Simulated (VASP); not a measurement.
W: relaxation of cell and atoms with PBE

The system is W.

```
W
1.0
    -1.59261    1.59261    1.59261
     1.59261   -1.59261    1.59261
     1.59261    1.59261   -1.59261
W
1
Direct
  0.00000 0.00000 0.00000
```

```json
{
  "Program": "VASP 6.6.1",
  "Task": "relaxation of cell and atoms",
  "Functional": "PBE",
  "Potentials or basis": "VASP PAW PBE potentials, release 64 (W_sv)",
  "Cutoff": "500 eV",
  "k mesh": "18 × 18 × 18",
  "Occupations": "gaussian, width 0.1 eV",
  "Spin": "no spin polarisation",
  "Dipole correction": "no",
  "Further INCAR settings": "ALGO = Normal; EDIFF = 1e-07; IBRION = 2; EDIFFG = -0.002; NSW = 100; ISIF = 3"
}
```

The pressure after relaxing is 0.0 GPa and the band gap on the k mesh is zero (bands 7 and 8 overlap by 6.23 eV).

Final structure:
```
CELL_PARAMETERS angstrom
-1.59261 1.59261 1.59261
1.59261 -1.59261 1.59261
1.59261 1.59261 -1.59261
ATOMIC_POSITIONS crystal
W 0.00000 0.00000 0.00000
```

Levels at points of the mesh, in eV from the Fermi level:
```
           k point  band 3  band 4  band 5  band 6  band 7  band 8  band 9  band 10  band 11
(0.00, 0.00, 0.00)  -37.79  -37.79   -9.53   -1.19   -1.19   -1.19    2.22     2.22    14.47
(0.50, 0.00, 0.00)  -38.19  -37.80   -6.15   -3.47    0.61    2.10    3.06     5.99    10.78
(0.50, 0.50, 0.50)  -38.64  -38.64   -5.68   -5.68    5.03    5.03    5.03     8.10     8.10
```

It took 31 s on 1 thread of Intel Xeon 8481C, on a shared host, peak memory 0.15 GiB.

Caveat: spin-orbit coupling is left out, which moves the levels of the heavy elements.
